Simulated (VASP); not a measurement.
Be3ZnSe4: relaxation of cell and atoms with PBE

Be3ZnSe4:

```xyz
8
Lattice="5.3200 0.0000 0.0000 0.0000 5.3200 0.0000 0.0000 0.0000 5.3200" Properties=species:S:1:pos:R:3 pbc="T T T"
Be    2.6600    0.0000    0.0000
Be    0.0000    0.0000    2.6600
Be    0.0000    2.6600    0.0000
Zn    2.6600    2.6600    2.6600
Se    4.0579    1.2621    4.0579
Se    4.0579    4.0579    1.2621
Se    1.2621    1.2621    1.2621
Se    1.2621    4.0579    4.0579
```

* Program: VASP 6.6.1
* Task: relaxation of cell and atoms
* Functional: PBE
* Potentials or basis: VASP PAW PBE potentials, release 64 (Be, Zn, Se)
* Cutoff: 600 eV
* k mesh: 4 × 4 × 4
* Occupations: gaussian, width 0.02 eV
* Spin: no spin polarisation
* Dipole correction: no
* Further INCAR settings: ALGO = Normal; EDIFF = 1e-06; IBRION = 2; EDIFFG = -0.01; NSW = 100; ISIF = 3

```json
{
 "Relaxed volume": "18.88 Å³/atom",
 "Relaxed cell": "a = 5.326 Å, b = 5.326 Å, c = 5.326 Å, α = 90.00°, β = 90.00°, γ = 90.00°",
 "Space group after relaxing (to 0.1 Å)": "P-43m (No. 215)",
 "Energy gained by relaxing": "0.0 meV/atom",
 "Ionic steps": "2",
 "Pressure after relaxing": "0.0 GPa",
 "Band gap on the k mesh": "2.75 eV"
}
```

Forces on the atoms (eV/Å):
```
Be   0.000  0.000  0.000
Be   0.000  0.000  0.000
Be   0.000  0.000  0.000
Zn   0.000  0.000  0.000
Se   0.001 -0.001  0.001
Se   0.001  0.001 -0.001
Se  -0.001 -0.001 -0.001
Se  -0.001  0.001  0.001
```

Step by step:
| step | energy change (eV) | largest force (eV/Å) | pressure (GPa) | volume (Å³) |
| --- | --- | --- | --- | --- |
| 1 | 0.0000 | 0.0166 | 0.20 | 150.57 |
| 2 | -0.0003 | 0.0022 | -0.03 | 151.07 |

Final structure:
```cif
data_structure
_symmetry_space_group_name_H-M 'P 1'
_symmetry_Int_Tables_number 1
_cell_length_a 5.3259
_cell_length_b 5.3259
_cell_length_c 5.3259
_cell_angle_alpha 90.000
_cell_angle_beta 90.000
_cell_angle_gamma 90.000
_cell_volume 151.07
loop_
_atom_site_label
_atom_site_type_symbol
_atom_site_fract_x
_atom_site_fract_y
_atom_site_fract_z
_atom_site_occupancy
Be1 Be 0.50000 0.00000 0.00000 1
Be2 Be 0.00000 0.00000 0.50000 1
Be3 Be 0.00000 0.50000 0.00000 1
Zn1 Zn 0.50000 0.50000 0.50000 1
Se1 Se 0.76285 0.23715 0.76285 1
Se2 Se 0.76285 0.76285 0.23715 1
Se3 Se 0.23715 0.23715 0.23715 1
Se4 Se 0.23715 0.76285 0.76285 1
```

Levels at points of the mesh, in eV from the valence-band top:
```
           k point  band 17  band 18  band 19  band 20  band 21  band 22  band 23  band 24  band 25  band 26
(0.00, 0.00, 0.00)    -2.40    -2.40     0.00     0.00     0.00     2.75     2.75     2.75     2.93     3.52
(0.50, 0.00, 0.00)    -2.61    -1.74    -1.74    -1.14    -1.14     3.52     4.04     4.95     5.13     5.81
(0.50, 0.50, 0.00)    -2.85    -1.59    -1.08    -0.78    -0.78     4.49     4.62     4.62     5.31     6.53
(0.50, 0.50, 0.50)    -1.19    -1.19    -0.57    -0.57    -0.57     3.08     3.81     3.81     3.81     5.58
```

Wall time 90 s on 1 thread of AMD EPYC 7R13 Processor (Zen 3) (shared host), peak memory 0.32 GiB.

A k mesh can miss the band edges.
